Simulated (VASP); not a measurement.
# Ta2N (P1) in VASP: relaxation of cell and atoms with PBE

Aim: the relaxation of cell and atoms of Ta2N with PBE.

Program: VASP 6.6.1. These are calculated values, not measurements. Logs are shortened: lines on timing, memory, paths and dates and some standing lists are left out, and cuts for length are marked.

### 1 The cell of the first run

The typed cell holds 3 atoms: a = 2.915 Å, b = 3.041 Å, c = 5.015 Å, α = 90.16°, β = 87.48°, γ = 116.04°.

### 2 Relaxation of cell and atoms, PBE

INCAR

```
SYSTEM = Ta2N
PREC     = Accurate       ! precision mode
ENCUT    = 600            ! plane-wave cutoff, eV
EDIFF    = 1E-7           ! SCF threshold, eV
ISMEAR   = 0              ! smearing method
SIGMA    = 0.15           ! smearing width, eV
LREAL    = .FALSE.        ! projectors in reciprocal space
LASPH    = .TRUE.         ! aspherical terms in the spheres
NELM     = 80             ! most SCF steps
ALGO     = Normal         ! electronic algorithm
ISIF     = 3              ! what is computed and relaxed
LWAVE    = .FALSE.        ! write WAVECAR
LCHARG   = .FALSE.        ! write CHGCAR
GGA      = PE             ! functional
IBRION   = 2              ! ionic algorithm
NSW      = 100            ! ionic steps
EDIFFG   = -0.01          ! ionic threshold
```

KPOINTS

```
Automatic mesh
0
G
  12 12 8
  0 0 0
```

POSCAR

```
Ta2N
1.0
    2.9138466106      0.0677795395      0.0666070263
   -1.3982245023      2.7005159753     -0.0059635902
    0.1048543988      0.0496973537      5.0139862605
Ta N
2 1
Direct
    0.6727220902      0.3324202913      0.7467776409
    0.3333761573      0.6655959700      0.2528670834
   -0.0060982475      0.0019837387      0.0003552757
```

Potentials or basis: VASP PAW PBE potentials, release 64 (Ta_pv, N).

Run with:

```console
> cat potpaw_PBE.64/Ta_pv/POTCAR potpaw_PBE.64/N/POTCAR > POTCAR
> mpirun -np 1 vasp_std > vasp.out
```

OUTCAR:

```text
SYSTEM = Ta2N
   PREC = Accurate
   ENCUT = 600
   EDIFF = 1E-7
   ISMEAR = 0
   LREAL = .FALSE.
   LASPH = .TRUE.
   NELM = 80
   ISIF = 3
   GGA = PE
   IBRION = 2
   NSW = 100
   EDIFFG = -0.01

 ion  position               nearest neighbor table
   1  0.673  0.332  0.747-   3 2.11   3 2.14   3 2.25   2 2.96   2 3.02   2 3.04   2 3.10   2 3.11
                             2 3.14
   2  0.333  0.666  0.253-   3 2.10   3 2.15   3 2.24   1 2.96   1 3.02   1 3.04   1 3.10   1 3.11
                             1 3.14
   3  0.994  0.002  0.000-   2 2.10   1 2.11   1 2.14   2 2.15   2 2.24   1 2.25

  LATTYP: Found a triclinic cell.
 ALAT       =     2.9153957934
 B/A-ratio  =     1.0430928204
 C/A-ratio  =     1.7202908653
 COS(alpha) =     0.0027736379
 COS(beta)  =     0.0439665842
 COS(gamma) =     0.4389416151

  Lattice vectors:

 A1 = (  -2.9138466106,  -0.0677795395,  -0.0666070263)
 A2 = (  -1.3982245023,   2.7005159753,  -0.0059635902)
 A3 = (  -0.1048543988,  -0.0496973537,  -5.0139862605)

Analysis of symmetry for initial positions (statically):
=====================================================================
 Subroutine PRICEL returns:
 Original cell was already a primitive cell.

 Routine SETGRP: Setting up the symmetry group for a
 triclinic supercell.

 Subroutine GETGRP returns: Found  1 space group operations
 (whereof  1 operations were pure point group operations)
 out of a pool of  2 trial point group operations.

The static configuration has the point symmetry C_1 .

Analysis of symmetry for dynamics (positions and initial velocities):
=====================================================================
 Subroutine PRICEL returns:
 Original cell was already a primitive cell.

 Routine SETGRP: Setting up the symmetry group for a
 triclinic supercell.

 Subroutine GETGRP returns: Found  1 space group operations
 (whereof  1 operations were pure point group operations)
 out of a pool of  2 trial point group operations.

The dynamic configuration has the point symmetry C_1 .

 Subroutine INISYM returns: Found  1 space group operations
 (whereof  1 operations are pure point group operations),
 and found     1 'primitive' translations

----------------------------------------------------------------------------------------

                                     Primitive cell

  volume of cell :      39.9070

  direct lattice vectors                    reciprocal lattice vectors
     2.913846611  0.067779539  0.066607026     0.339304909  0.175659668 -0.008836768
    -1.398224502  2.700515975 -0.005963590    -0.008432991  0.365925703 -0.003450608
     0.104854399  0.049697354  5.013986261    -0.004517440 -0.001898277  0.199555396

  length of vectors
     2.915395793  3.041028421  5.015328752     0.382180885  0.366039127  0.199615547

  position of ions in fractional coordinates (direct lattice)
     0.672722090  0.332420291  0.746777641
     0.333376157  0.665595970  0.252867083
     0.993901753  0.001983739  0.000355276

  ion indices of the primitive-cell ions
   primitive index   ion index
                 1           1
                 2           2
                 3           3

----------------------------------------------------------------------------------------

 KPOINTS: Automatic mesh

Automatic generation of k-mesh.
 Grid dimensions read from file:
 generate k-points for:   12   12    8

 Generating k-lattice:

  Cartesian coordinates                     Fractional coordinates (reciprocal lattice)
     0.028275409  0.014638306 -0.000736397     0.083333333 -0.000000000 -0.000000000
    -0.000702749  0.030493809 -0.000287551     0.000000000  0.083333333  0.000000000
    -0.000564680 -0.000237285  0.024944424     0.000000000  0.000000000  0.125000000

  Length of vectors
     0.031848407  0.030503261  0.024951943

  Shift w.r.t. Gamma in fractional coordinates (k-lattice)
     0.000000000  0.000000000  0.000000000

 Subroutine IBZKPT returns following result:
 ===========================================

 Found    580 irreducible k-points:

 Following reciprocal coordinates:
            Coordinates               Weight
  0.000000  0.000000  0.000000      1.000000
  0.083333 -0.000000 -0.000000      2.000000
  0.166667 -0.000000  0.000000      2.000000
  0.250000 -0.000000 -0.000000      2.000000
  0.333333 -0.000000  0.000000      2.000000
  0.416667  0.000000  0.000000      2.000000
[... 16 lines left out ...]
  0.250000  0.166667 -0.000000      2.000000
  0.333333  0.166667  0.000000      2.000000
 [... further k-points ...]
   k-points           NKPTS =    580   k-points in BZ     NKDIM =    580   number of bands    NBANDS=     17
   number of dos      NEDOS =    301   number of ions     NIONS =      3
   total plane-waves  NPLWV =  23040
   dimension x,y,z NGX =    24 NGY =   24 NGZ =   40
   dimension x,y,z NGXF=    48 NGYF=   48 NGZF=   80
   ions per type =               2   1
   NGX,Y,Z   is equivalent  to a cutoff of  13.69, 13.12, 13.26 a.u.
   NGXF,Y,Z  is equivalent  to a cutoff of  27.37, 26.24, 26.52 a.u.
 SYSTEM =  Ta2N
   PREC   = accura    normal or accurate (medium, high low for compatibility)
   ISTART =      0    job   : 0-new  1-cont  2-samecut
   ICHARG =      2    charge: 1-file 2-atom 10-const
   ISPIN  =      1    spin polarized calculation?
   LNONCOLLINEAR =      F non collinear calculations
   LSORBIT =      F    spin-orbit coupling
   LASPH  =      T    aspherical Exc in radial PAW
   ENCUT  =  600.0 eV  44.10 Ry    6.64 a.u.   5.82  6.07 10.02*2*pi/ulx,y,z
   NELM   =     80;   NELMIN=  2; NELMDL= -5     # of ELM steps
   EDIFF  = 0.1E-06   stopping-criterion for ELM
   LREAL  =      F    real-space projection
   EDIFFG = -.1E-01   stopping-criterion for IOM
   NSW    =    100    number of steps for IOM
   IBRION =      2    ionic relax: 0-MD 1-quasi-New 2-CG
   NFREE  =      1    steps in history (QN), initial steepest desc. (CG)
   ISIF   =      3    stress and relaxation
   ISYM   =      2    0-nonsym 1-usesym 2-fastsym
   POTIM  = 0.5000    time-step for ionic-motion
   TEBEG  =    0.0;   TEEND  =   0.0 temperature during run
   PSTRESS=    0.0 pullay stress
   NELECT =      27.0000    total number of electrons
   NUPDOWN=      -1.0000    fix difference up-down
   EMIN   =  10.00;   EMAX   =-10.00  energy-range for DOS
   EFERMI =   0.00;   METHOD = LEGACY
   ISMEAR =     0;   SIGMA  =   0.15  broadening in eV -4-tet -1-fermi 0-gaus
   EFERMI_NEDOS =   21; number of points for ismear=-14 and -15
   IALGO  =     38    algorithm
   IMIX   =      4    mixing-type and parameters
     AMIX     =   0.40;   BMIX     =  1.00
     AMIX_MAG =   1.60;   BMIX_MAG =  1.00
  volume/ion in A,a.u.               =      13.30        89.77
  Fermi-wavevector in a.u.,A,eV,Ry     =   1.437186  2.715888 28.102886  2.065504
  Thomas-Fermi vector in A             =   2.556292
   LORBIT       =      0    0 simple, 1 ext, 2 COOP (PROOUT), +10 PAW based schemes
   GGA     = PE    functional components
   LHFCALC =     F    Hartree Fock is set to
   AEXX    =    0.0000 exact exchange contribution
   IVDW    =     0    specifies the selected vdW correction
   LEPSILON=     F    determine dielectric tensor
   LRPA    =     F    only Hartree local field effects (RPA)
 conjugate gradient relaxation of ions
 non-spin polarized calculation
 Gauss-broadening in eV      SIGMA  =   0.15
  energy-cutoff  :      600.00
  volume of cell :       39.91
 maximum number of plane-waves:      1354
   NGX = 11   NGY = 13   NGZ = 21

--------------------------------------- Ionic step        1  -------------------------------------------

 number of electron      26.9999999 magnetization

 Free energy of the ion-electron system (eV)
  ---------------------------------------------------
  ext. energy  EPLUGINS =         0.00000000
  ---------------------------------------------------
  free energy    TOTEN  =       -34.12127233 eV

  energy without entropy =      -34.10748036  energy(sigma->0) =      -34.11437634

------------------------ aborting loop because EDIFF is reached ----------------------------------------

  FORCE on cell =-STRESS in cart. coord.  units (eV):
  Direction    XX          YY          ZZ          XY          YZ          ZX
  --------------------------------------------------------------------------------------
  -------------------------------------------------------------------------------------
  Total        6.3446730     -0.4031467      0.4822190     -0.9282204     -1.9327801     -0.7831895
  in kB      254.7244142    -16.1854375     19.3600146    -37.2659688    -77.5967923    -31.4433038
  external PRESSURE =      85.9663304 kB  Pullay stress =       0.0000000 kB
[... 92 lines left out ...]
  FREE ENERGIE OF THE ION-ELECTRON SYSTEM (eV)
  ---------------------------------------------------
  free  energy   TOTEN  =       -34.3147483620 eV

  energy  without entropy=      -34.2989748114  energy(sigma->0) =      -34.30686159

[... ionic steps 4 to 14 ...]

--------------------------------------- Ionic step       15  -------------------------------------------

 number of electron      26.9999998 magnetization

------------------------ aborting loop because EDIFF is reached ----------------------------------------
[... 69 lines left out ...]
--------------------------------------- Ionic step       17  -------------------------------------------

 number of electron      26.9999998 magnetization

 Free energy of the ion-electron system (eV)
  ---------------------------------------------------
  ext. energy  EPLUGINS =         0.00000000
  ---------------------------------------------------
  free energy    TOTEN  =       -34.39125301 eV

  energy without entropy =      -34.37804604  energy(sigma->0) =      -34.38464953

 E-fermi :   7.4756     XC(G=0): -12.8623

 val. band max:        7.4574913351   @ k =   0.0000   0.0833   0.0000
 cond. band min:       7.4770771868   @ k =   0.1667   0.5000   0.3750
 fundamental gap:      0.0195858517
 Fermi energy:         7.4755947406

 k-point     1 :       0.0000    0.0000    0.0000
  band No.  band energies     occupation
      1     -28.1927      2.00000
      2     -27.4710      2.00000
      3     -27.4704      2.00000
      4     -27.3470      2.00000
      5     -27.3466      2.00000
      6     -27.2344      2.00000
[... 457 lines left out ...]
      4     -27.7032      2.00000
      5     -27.5140      2.00000
      6     -27.4597      2.00000
[... 9 lines left out ...]
     16      10.2524      0.00000
     17      10.8365      0.00000

 [... further k-points ...]

------------------------ aborting loop because EDIFF is reached ----------------------------------------

  FORCE on cell =-STRESS in cart. coord.  units (eV):
  Direction    XX          YY          ZZ          XY          YZ          ZX
  --------------------------------------------------------------------------------------
  -------------------------------------------------------------------------------------
  Total       -0.0005583     -0.0146122     -0.0080581     -0.0089031     -0.0002059      0.0001204
  in kB       -0.0219546     -0.5746259     -0.3168846     -0.3501157     -0.0080978      0.0047353
  external PRESSURE =      -0.3044884 kB  Pullay stress =       0.0000000 kB
[... 18 lines left out ...]
  FREE ENERGIE OF THE ION-ELECTRON SYSTEM (eV)
  ---------------------------------------------------
  free  energy   TOTEN  =       -34.3912530120 eV

  energy  without entropy=      -34.3780460442  energy(sigma->0) =      -34.38464953

 reached required accuracy - stopping structural energy minimisation
```

Wall time 1.6 h (1 thread of Intel Xeon 8259CL, shared host); peak memory 0.59 GiB.

What came out:

```
Free energy                           : -34.3913 eV
Relaxed volume                        : 13.58 Å³/atom
Relaxed cell                          : a = 3.106 Å, b = 3.106 Å, c = 4.876 Å, α = 90.01°, β = 89.99°, γ = 119.99°
Space group after relaxing (to 0.1 Å) : P-3m1 (No. 164)
Energy gained by relaxing             : 90.0 meV/atom
Ionic steps                           : 17
Pressure after relaxing               : 0.0 GPa
Largest force after relaxing          : 0.004 eV/Å
Band gap on the k mesh                : zero (an odd number of electrons rules out a gap without spin polarisation)
```

Forces on the atoms (eV/Å):
```
Ta   0.000 -0.001 -0.004
Ta   0.003 -0.001  0.002
N   -0.004  0.002  0.002
```

The path:
| step | energy change (eV) | largest force (eV/Å) | pressure (GPa) | volume (Å³) |
| --- | --- | --- | --- | --- |
| 1 | 0.0000 | 1.0553 | 8.60 | 39.91 |
| 2 | 0.0304 | 0.9323 | -18.36 | 43.97 |
| 3 | -0.1935 | 0.1902 | -7.08 | 41.77 |
| 4 | -0.1941 | 0.3163 | 8.94 | 39.52 |
| 5 | -0.2480 | 0.2428 | 0.27 | 40.61 |
| 6 | -0.2649 | 0.1146 | 0.87 | 40.56 |
| 7 | -0.2666 | 0.0953 | 1.23 | 40.53 |
| 8 | -0.2668 | 0.0953 | -2.16 | 41.05 |
| 9 | -0.2684 | 0.0949 | -0.53 | 40.80 |
| 10 | -0.2694 | 0.0552 | 0.14 | 40.72 |
| 11 | -0.2694 | 0.0567 | 0.08 | 40.73 |
| 12 | -0.2697 | 0.0386 | 0.02 | 40.74 |
| 13 | -0.2698 | 0.0232 | -0.04 | 40.75 |
| 14 | -0.2699 | 0.0154 | 0.05 | 40.73 |
| 15 | -0.2700 | 0.0122 | 0.14 | 40.72 |
| 16 | -0.2699 | 0.0146 | -0.37 | 40.79 |
| 17 | -0.2700 | 0.0044 | -0.03 | 40.74 |

Final structure:
```
Ta N
1.0
     3.10589   -0.00121   -0.00121
    -1.55123    2.69082    0.00091
     0.00257   -0.00074    4.87603
Ta N
2 1
Direct
  0.66675 0.33337 0.74553
  0.33321 0.66666 0.25448
  0.00004 0.99997 0.99998
```

Levels at points of the mesh, in eV from the Fermi level:
```
           k point  band 11  band 12  band 13  band 14  band 15  band 16
(0.00, 0.00, 0.00)    -4.95    -0.66    -0.22    -0.21     0.30     0.32
(0.50, 0.00, 0.00)    -4.52    -2.59    -1.36     1.75     1.94     3.74
(0.00, 0.50, 0.00)    -4.52    -2.59    -1.36     1.75     1.94     3.74
(0.50, 0.50, 0.00)    -4.52    -2.59    -1.35     1.75     1.94     3.74
(0.00, 0.00, 0.50)    -2.86    -2.65    -1.08    -1.08     1.78     1.94
(0.50, 0.00, 0.50)    -3.28    -2.14    -2.10    -0.26     0.76     3.33
(0.00, 0.50, 0.50)    -3.28    -2.14    -2.10    -0.26     0.76     3.33
(0.50, 0.50, 0.50)    -3.28    -2.14    -2.10    -0.26     0.76     3.33
```

Caveat: spin-orbit coupling is left out, which moves the levels of the heavy elements.
